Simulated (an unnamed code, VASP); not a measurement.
## Two plane-wave programs on Bi3Te2S

```
Bi Te S
1.0
     5.36281    0.00000    0.00000
     0.00000    5.36281    0.00000
     0.00000    0.00000    9.11504
Bi Te S
3 2 1
Direct
  0.50000 0.00000 0.56336
  0.00000 0.50000 0.56336
  0.50000 0.50000 0.75370
  0.00000 0.00000 0.12269
  0.00000 0.00000 0.76097
  0.00000 0.00000 0.38580
```

Alike in both runs: functional PBE; k mesh 8 × 8 × 4; occupations gaussian, width 0.1 eV; no spin polarisation.

The unnamed code relaxed the structure, and its values are those at the end. VASP's run is a single point on that final structure, the one shown.

```csv
,VASP,unnamed code
version,VASP 6.6.1,unnamed code
potentials or method,"VASP PAW PBE potentials, release 64 (Bi_d, Te, S)","scalar-relativistic, plane waves, PAW"
plane-wave cutoff (eV),520,420
valence electrons in the cell,63,83
```

The unnamed code gave:

| Quantity | Value |
| --- | --- |
| gap on the k mesh at the Fermi level (eV) | none |
| pressure (GPa) | 0.0 |
| rms of the force components (eV/Å) | 0.002 |

Estimate VASP's values.

gap on the k mesh at the Fermi level (eV): none; pressure (GPa): 0.0; rms of the force components (eV/Å): 0.006.

A gap of «none» marks a metal or a gap that the smearing closes. VASP's potentials hold 63 valence electrons a cell and the unnamed code's 83, so a difference there can come from the potentials and not from the codes. The unnamed code's warnings: xc potential rough in thin density.

Neither program's run includes spin-orbit coupling.

How long it took:

- unnamed code: 6.2 min of wall time on 1 thread of an Arm Neoverse V1, started by `dft run input.yaml --threads 1 --pin off --max-ram 2560MiB --backend cpu --events-out ev --progress --plain --runs-dir out`.

Each time is that of a single run on a shared host, so it is rough. The unnamed code's time covers its whole relaxation, of 6 steps. The unnamed code was a development build.
